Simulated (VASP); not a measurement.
# Si2AsIr2 (I4/mmm) in VASP: single point with PBE

Aim: the single point of Si2AsIr2 with PBE.

All numbers are computed with VASP 6.6.1; they aren't measurements. Logs are shortened: lines on timing, memory, paths and dates and some standing lists are left out, and cuts for length are marked.

## 1. The cell of the first run

Symmetry: I4/mmm, No. 139, tetragonal system. The conventional cell has a = 3.903 Å, b = 3.903 Å, c = 9.663 Å, α = 90.00°, β = 90.00°, γ = 90.00°. Si (site symmetry 4mm) has 4 Ir at 2.30 Å and 1 Si at 2.42 Å and 4 As at 3.01 Å within 3.1 Å. Ir (site symmetry -4m2) has 4 Si at 2.30 Å and 4 Ir at 2.76 Å and 4 As at 3.11 Å within 3.2 Å. Within 4.0 Å of As (site symmetry 4/mmm) lie 10 Si at 3.01 to 3.62 Å and 8 Ir at 3.11 Å and 4 As at 3.90 Å.

## 2. Single point, PBE

POSCAR

```
Si2AsIr2
1.0
    0.0000000000      3.9028760000      0.0000000000
    3.9028760000      0.0000000000      0.0000000000
    1.9514380000      1.9514380000     -4.8316990000
Si Ir As
2 2 1
Direct
    0.3750000000      0.3750000000      0.2500000000
    0.6250000000      0.6250000000      0.7500000000
    0.7500000000      0.2500000000      0.5000000000
    0.2500000000      0.7500000000      0.5000000000
    0.0000000000      0.0000000000      0.0000000000
```

INCAR.step1

```
PREC = Accurate
ENCUT = 400
EDIFF = 1E-6
ISMEAR = -1
SIGMA = 0.1045
LREAL = F
LASPH = T
NELM = 120
ALGO = Normal
ISIF = 2
LWAVE = F
LCHARG = T
LMAXMIX = 4
GGA = PE
NBANDS = 24
GGA_COMPAT = F
NEDOS = 2001
LORBIT = 11
```

KPOINTS.step1

```
Automatic mesh
0
Gamma
  9 9 9
```

INCAR.step2

```
PREC = Accurate
ENCUT = 400
EDIFF = 1E-6
ISMEAR = -5
SIGMA = 0.1045
LREAL = F
LASPH = T
NELM = 120
ALGO = Normal
ISIF = 2
LWAVE = F
LCHARG = F
LMAXMIX = 4
GGA = PE
LORBIT = 10
NBANDS = 24
NEDOS = 2001
ICHARG = 11
GGA_COMPAT = F
```

KPOINTS.step2

```
Automatic mesh
0
Gamma
  14 14 14
```

Potentials or basis: VASP PAW PBE potentials, release 64 (Si, Ir, As).

Command:

```
cat potpaw_PBE.64/Si/POTCAR potpaw_PBE.64/Ir/POTCAR potpaw_PBE.64/As/POTCAR > POTCAR
cp INCAR.step1 INCAR
cp KPOINTS.step1 KPOINTS
mpirun -np 1 vasp_std > vasp.out
cp INCAR.step2 INCAR
cp KPOINTS.step2 KPOINTS
mpirun -np 1 vasp_std > vasp.out
```

OUTCAR:

```text
PREC = Accurate
   ENCUT = 400
   EDIFF = 1E-6
   ISMEAR = -5
   LREAL = F
   LASPH = T
   NELM = 120
   ISIF = 2
   GGA = PE
   LORBIT = 10
   ICHARG = 11

 ion  position               nearest neighbor table
   1  0.375  0.375  0.250-   3 2.30   4 2.30   4 2.30   3 2.30   2 2.42   5 3.01   5 3.01   5 3.01
                             5 3.01
   2  0.625  0.625  0.750-   4 2.30   3 2.30   3 2.30   4 2.30   1 2.42   5 3.01   5 3.01   5 3.01
                             5 3.01
   3  0.750  0.250  0.500-   1 2.30   1 2.30   2 2.30   2 2.30   4 2.76   4 2.76   4 2.76   4 2.76
                             5 3.11   5 3.11   5 3.11   5 3.11
   4  0.250  0.750  0.500-   1 2.30   1 2.30   2 2.30   2 2.30   3 2.76   3 2.76   3 2.76   3 2.76
                             5 3.11   5 3.11   5 3.11   5 3.11
   5  0.000  0.000  0.000-   2 3.01   2 3.01   2 3.01   1 3.01   2 3.01   1 3.01   1 3.01   1 3.01
                             4 3.11   3 3.11   4 3.11   3 3.11   3 3.11   4 3.11   4 3.11   3 3.11

  LATTYP: Found a body centered tetragonal cell.
 ALAT       =     3.9028760000
 C/A-ratio  =     2.4759684909

  Lattice vectors:

 A1 = (  -1.9514380000,   1.9514380000,   4.8316990000)
 A2 = (   1.9514380000,  -1.9514380000,   4.8316990000)
 A3 = (   1.9514380000,   1.9514380000,  -4.8316990000)

Analysis of symmetry for initial positions (statically):
=====================================================================
 Subroutine PRICEL returns:
 Original cell was already a primitive cell.

 Routine SETGRP: Setting up the symmetry group for a
 body centered tetragonal supercell.

 Subroutine GETGRP returns: Found 16 space group operations
 (whereof 16 operations were pure point group operations)
 out of a pool of 16 trial point group operations.

The static configuration has the point symmetry D_4h.

Analysis of symmetry for dynamics (positions and initial velocities):
=====================================================================
 Subroutine PRICEL returns:
 Original cell was already a primitive cell.

 Routine SETGRP: Setting up the symmetry group for a
 body centered tetragonal supercell.

 Subroutine GETGRP returns: Found 16 space group operations
 (whereof 16 operations were pure point group operations)
 out of a pool of 16 trial point group operations.

The dynamic configuration has the point symmetry D_4h.

 Subroutine INISYM returns: Found 16 space group operations
 (whereof 16 operations are pure point group operations),
 and found     1 'primitive' translations

----------------------------------------------------------------------------------------

                                     Primitive cell

  volume of cell :      73.5986

  direct lattice vectors                    reciprocal lattice vectors
     0.000000000  3.902876000  0.000000000     0.000000000  0.256221310  0.103483267
     3.902876000  0.000000000  0.000000000     0.256221310  0.000000000  0.103483267
     1.951438000  1.951438000 -4.831699000     0.000000000  0.000000000 -0.206966535

  length of vectors
     3.902876000  3.902876000  5.564309100     0.276329778  0.276329778  0.206966535

  position of ions in fractional coordinates (direct lattice)
     0.375000000  0.375000000  0.250000000
     0.625000000  0.625000000  0.750000000
     0.750000000  0.250000000  0.500000000
     0.250000000  0.750000000  0.500000000
     0.000000000  0.000000000  0.000000000

  ion indices of the primitive-cell ions
   primitive index   ion index
                 1           1
                 2           2
                 3           3
                 4           4
                 5           5

----------------------------------------------------------------------------------------

 KPOINTS: Automatic mesh

Automatic generation of k-mesh.
 Grid dimensions read from file:
 generate k-points for:   14   14   14

 Generating k-lattice:

  Cartesian coordinates                     Fractional coordinates (reciprocal lattice)
     0.000000000  0.018301522  0.007391662     0.071428571  0.000000000  0.000000000
     0.018301522  0.000000000  0.007391662     0.000000000  0.071428571  0.000000000
     0.000000000  0.000000000 -0.014783324     0.000000000  0.000000000  0.071428571

  Length of vectors
     0.019737841  0.019737841  0.014783324

  Shift w.r.t. Gamma in fractional coordinates (k-lattice)
     0.000000000  0.000000000  0.000000000

 TETIRR: Found   7833 inequivalent tetrahedra from    16464

 Subroutine IBZKPT returns following result:
 ===========================================

 Found    244 irreducible k-points:

 Following reciprocal coordinates:
            Coordinates               Weight
  0.000000  0.000000  0.000000      1.000000
  0.071429  0.000000 -0.000000      8.000000
  0.142857  0.000000  0.000000      8.000000
  0.214286  0.000000  0.000000      8.000000
  0.285714  0.000000 -0.000000      8.000000
  0.357143  0.000000  0.000000      8.000000
[... 16 lines left out ...]
  0.214286  0.142857 -0.000000     16.000000
  0.285714  0.142857  0.000000     16.000000
 [... further k-points ...]
   k-points           NKPTS =    244   k-points in BZ     NKDIM =    244   number of bands    NBANDS=     24
   number of dos      NEDOS =   2001   number of ions     NIONS =      5
   total plane-waves  NPLWV =  28224
   dimension x,y,z NGX =    28 NGY =   28 NGZ =   36
   dimension x,y,z NGXF=    56 NGYF=   56 NGZF=   72
   ions per type =               2   2   1
   NGX,Y,Z   is equivalent  to a cutoff of  11.93, 11.93, 10.76 a.u.
   NGXF,Y,Z  is equivalent  to a cutoff of  23.85, 23.85, 21.51 a.u.
 SYSTEM =  unknown system
   PREC   = accura    normal or accurate (medium, high low for compatibility)
   ISTART =      0    job   : 0-new  1-cont  2-samecut
   ICHARG =     11    charge: 1-file 2-atom 10-const
   ISPIN  =      1    spin polarized calculation?
   LNONCOLLINEAR =      F non collinear calculations
   LSORBIT =      F    spin-orbit coupling
   LASPH  =      T    aspherical Exc in radial PAW
   ENCUT  =  400.0 eV  29.40 Ry    5.42 a.u.   6.36  6.36  9.07*2*pi/ulx,y,z
   NELM   =    120;   NELMIN=  2; NELMDL=  0     # of ELM steps
   EDIFF  = 0.1E-05   stopping-criterion for ELM
   LREAL  =      F    real-space projection
   EDIFFG = 0.1E-04   stopping-criterion for IOM
   NSW    =      0    number of steps for IOM
   IBRION =     -1    ionic relax: 0-MD 1-quasi-New 2-CG
   NFREE  =      0    steps in history (QN), initial steepest desc. (CG)
   ISIF   =      2    stress and relaxation
   ISYM   =      2    0-nonsym 1-usesym 2-fastsym
   POTIM  = 0.5000    time-step for ionic-motion
   TEBEG  =    0.0;   TEEND  =   0.0 temperature during run
   PSTRESS=    0.0 pullay stress
   NELECT =      31.0000    total number of electrons
   NUPDOWN=      -1.0000    fix difference up-down
   EMIN   =  10.00;   EMAX   =-10.00  energy-range for DOS
   EFERMI =   0.00;   METHOD = LEGACY
   ISMEAR =    -5;   SIGMA  =   0.10  broadening in eV -4-tet -1-fermi 0-gaus
   EFERMI_NEDOS =   21; number of points for ismear=-14 and -15
   IALGO  =     38    algorithm
   IMIX   =      4    mixing-type and parameters
     AMIX     =   0.40;   BMIX     =  1.00
     AMIX_MAG =   1.60;   BMIX_MAG =  1.00
  volume/ion in A,a.u.               =      14.72        99.33
  Fermi-wavevector in a.u.,A,eV,Ry     =   1.227172  2.319020 20.489724  1.505952
  Thomas-Fermi vector in A             =   2.362146
   LORBIT       =     10    0 simple, 1 ext, 2 COOP (PROOUT), +10 PAW based schemes
   GGA     = PE    functional components
   LHFCALC =     F    Hartree Fock is set to
   AEXX    =    0.0000 exact exchange contribution
   IVDW    =     0    specifies the selected vdW correction
   LEPSILON=     F    determine dielectric tensor
   LRPA    =     F    only Hartree local field effects (RPA)
 non-spin polarized calculation
 Fermi weights with tetrahedron method with Bloechl corrections
  energy-cutoff  :      400.00
  volume of cell :       73.60
 maximum number of plane-waves:      1356
 NGX is ok and might be reduce to    28

 number of electron      30.9999997 magnetization

 Free energy of the ion-electron system (eV)
  ---------------------------------------------------
  ext. energy  EPLUGINS =         0.00000000
  ---------------------------------------------------
  free energy    TOTEN  =       -33.42571964 eV

  energy without entropy =      -33.42571964  energy(sigma->0) =      -33.42571964

 E-fermi :   9.3741     XC(G=0): -12.1639

 val. band max:        9.4221194272   @ k =   0.3571   0.0000   0.0000
 cond. band min:       9.3706539509   @ k =   0.0714   0.0714  -0.0000
 fundamental gap:     -0.0514654763
 Fermi energy:         9.3740587562

 k-point     1 :       0.0000    0.0000    0.0000
  band No.  band energies     occupation
      1      -4.4401      2.00000
      2       0.1402      2.00000
      3       0.1924      2.00000
      4       3.1430      2.00000
      5       3.1430      2.00000
      6       3.2792      2.00000
[... 16 lines left out ...]
     23      15.1447      0.00000
     24      18.2474      0.00000

 k-point     2 :       0.0714    0.0000   -0.0000
  band No.  band energies     occupation
      1      -4.3797      2.00000
      2       0.1060      2.00000
      3       0.2446      2.00000
      4       2.8936      2.00000
      5       3.1581      2.00000
      6       3.3450      2.00000
[... 16 lines left out ...]
     23      15.3607      0.00000
     24      18.3157      0.00000

 k-point     3 :       0.1429    0.0000    0.0000
  band No.  band energies     occupation
      1      -4.2009      2.00000
      2       0.0590      2.00000
      3       0.3176      2.00000
      4       2.5287      2.00000
      5       3.2262      2.00000
      6       3.5181      2.00000
[... 16 lines left out ...]
     23      16.0245      0.00000
     24      18.2550      0.00000

 k-point     4 :       0.2143    0.0000    0.0000
  band No.  band energies     occupation
      1      -3.9107      2.00000
      2      -0.0290      2.00000
      3       0.3576      2.00000
      4       2.3018      2.00000
      5       3.3627      2.00000
      6       3.7780      2.00000
[... 16 lines left out ...]
     23      16.8884      0.00000
     24      17.7520      0.00000

 k-point     5 :       0.2857    0.0000   -0.0000
  band No.  band energies     occupation
      1      -3.5228      2.00000
      2      -0.2371      2.00000
      3       0.3606      2.00000
      4       2.2924      2.00000
      5       3.5671      2.00000
      6       4.0093      2.00000
[... 16 lines left out ...]
     23      17.1877      0.00000
     24      17.3748      0.00000

 k-point     6 :       0.3571    0.0000    0.0000
  band No.  band energies     occupation
      1      -3.0626      2.00000
      2      -0.5977      2.00000
      3       0.3660      2.00000
      4       2.4365      2.00000
      5       3.8331      2.00000
      6       4.0085      2.00000
[... 16 lines left out ...]
     23      17.0772      0.00000
     24      17.2882      0.00000
[... 379 lines left out ...]
 k-point    21 :      -0.0714    0.0714    0.0000
  band No.  band energies     occupation
      1      -4.3361      2.00000
      2       0.1711      2.00000
      3       0.2607      2.00000
      4       2.7259      2.00000
      5       3.2001      2.00000
      6       3.3653      2.00000
[... 16 lines left out ...]
     23      15.5266      0.00000
     24      18.3492      0.00000

 k-point    22 :       0.1429    0.1429    0.0000
  band No.  band energies     occupation
      1      -3.9066      2.00000
      2      -0.1478      2.00000
      3       0.3429      2.00000
      4       2.3929      2.00000
      5       3.4333      2.00000
      6       3.5727      2.00000
[... 16 lines left out ...]
     23      16.9699      0.00000
     24      17.0753      0.00000

 k-point    23 :       0.2143    0.1429   -0.0000
  band No.  band energies     occupation
      1      -3.5991      2.00000
      2      -0.2329      2.00000
      3       0.3282      2.00000
      4       2.3279      2.00000
      5       3.5142      2.00000
      6       3.7526      2.00000
[... 16 lines left out ...]
     23      16.2509      0.00000
     24      17.6748      0.00000

 k-point    24 :       0.2857    0.1429    0.0000
  band No.  band energies     occupation
      1      -3.2059      2.00000
      2      -0.3518      2.00000
      3       0.2631      2.00000
      4       2.3723      2.00000
      5       3.5452      2.00000
      6       3.9274      2.00000
[... 16 lines left out ...]
     23      15.9072      0.00000
     24      17.4417      0.00000

 [... further k-points ...]

------------------------ aborting loop because EDIFF is reached ----------------------------------------

  FORCE on cell =-STRESS in cart. coord.  units (eV):
  Direction    XX          YY          ZZ          XY          YZ          ZX
  --------------------------------------------------------------------------------------
  -------------------------------------------------------------------------------------
  Total       14.3085542     14.3085542      5.8011546      0.0000000     -0.0000000      0.0000000
  in kB      311.4848703    311.4848703    126.2861272      0.0000000     -0.0000000      0.0000000
  external PRESSURE =     249.7519560 kB  Pullay stress =       0.0000000 kB

 VOLUME and BASIS-vectors are now :
 -----------------------------------------------------------------------------
  energy-cutoff  :      400.00
  volume of cell :       73.60
      direct lattice vectors                 reciprocal lattice vectors
     0.000000000  3.902876000  0.000000000     0.000000000  0.256221310  0.103483267
     3.902876000  0.000000000  0.000000000     0.256221310  0.000000000  0.103483267
     1.951438000  1.951438000 -4.831699000     0.000000000  0.000000000 -0.206966535

 POSITION                                       TOTAL-FORCE (eV/Angst)
 -----------------------------------------------------------------------------------
      1.95144      1.95144     -1.20792        -0.000000     -0.000000      3.322964
      3.90288      3.90288     -3.62377         0.000000      0.000000     -3.322964
      1.95144      3.90288     -2.41585        -0.000000     -0.000000      0.000000
      3.90288      1.95144     -2.41585         0.000000      0.000000      0.000000
      0.00000      0.00000      0.00000         0.000000     -0.000000      0.000000
 -----------------------------------------------------------------------------------
    total drift:                                0.000000      0.000000     -0.000000

  FREE ENERGIE OF THE ION-ELECTRON SYSTEM (eV)
  ---------------------------------------------------
  free  energy   TOTEN  =       -33.4257196362 eV

  energy  without entropy=      -33.4257196362  energy(sigma->0) =      -33.42571964

 total charge

# of ion       s       p       d       tot
------------------------------------------
    1        0.760   0.949   0.000   1.710
    2        0.760   0.949   0.000   1.710
    3        0.732   0.765   7.416   8.913
    4        0.732   0.765   7.416   8.913
    5        1.374   1.139   0.054   2.567
--------------------------------------------------
tot          4.358   4.568  14.885  23.811
```

It took 3.1 min on 1 thread of Intel Xeon (Emerald Rapids), shared host; peak memory 0.4 GiB.

Results:

```yaml
Valence_electrons_inside_the_program's_atomic_spheres: Si 1.71; Ir 8.91; As 2.57
```

Caveat: spin-orbit coupling is left out, which moves the levels of the heavy elements; an odd number of electrons without spin polarisation forces a metal; a magnetic or distorted state may lie lower.
